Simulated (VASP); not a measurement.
Ni: single point with LDA

The system is Ni.

```xyz
1
Lattice="0.0000 1.7125 1.7125 1.7125 0.0000 1.7125 1.7125 1.7125 0.0000" Properties=species:S:1:pos:R:3 pbc="T T T"
Ni    0.0000    0.0000    0.0000
```

```yaml
Program: VASP 6.6.1
Task: single point
Functional: LDA
Potentials_or_basis: VASP PAW LDA potentials, release 64 (Ni)
Cutoff: 600 eV
k_mesh: 10 × 10 × 10
Occupations: gaussian, width 0.1 eV
Spin: collinear spin, ferromagnetic start
Starting_moments: "[0.8] μB"
Dipole_correction: no
Further_INCAR_settings: ALGO = Normal; EDIFF = 1e-06; NBANDS = 15
```

- Pressure: -0.1 GPa
- Net moment: 0.65 μB per cell
- Site moments: Ni +0.65 μB
- Valence electrons inside the program's atomic spheres: Ni 9.47

Levels at points of the mesh, in eV from the Fermi level:
Spin up:
| k point | band 2 | band 3 | band 4 | band 5 | band 6 | band 7 | band 8 | band 9 |
| --- | --- | --- | --- | --- | --- | --- | --- | --- |
| (0.00, 0.00, 0.00) | -2.60 | -2.60 | -2.60 | -1.30 | -1.30 | 24.43 | 28.83 | 28.83 |
| (0.50, 0.00, 0.00) | -2.61 | -2.61 | -0.53 | -0.53 | -0.42 | 6.28 | 22.92 | 25.96 |
| (0.50, 0.50, 0.00) | -4.61 | -0.49 | -0.36 | -0.36 | 2.49 | 9.99 | 15.51 | 15.51 |
Spin down:
| k point | band 2 | band 3 | band 4 | band 5 | band 6 | band 7 | band 8 | band 9 |
| --- | --- | --- | --- | --- | --- | --- | --- | --- |
| (0.00, 0.00, 0.00) | -1.94 | -1.94 | -1.94 | -0.70 | -0.70 | 24.43 | 28.89 | 28.89 |
| (0.50, 0.00, 0.00) | -2.02 | -2.02 | -0.37 | 0.17 | 0.17 | 6.70 | 22.90 | 26.09 |
| (0.50, 0.50, 0.00) | -4.06 | 0.14 | 0.40 | 0.40 | 2.55 | 10.30 | 15.60 | 15.60 |

Wall time 16 s on 1 thread of Intel Xeon 8481C (shared host), peak memory 0.13 GiB.
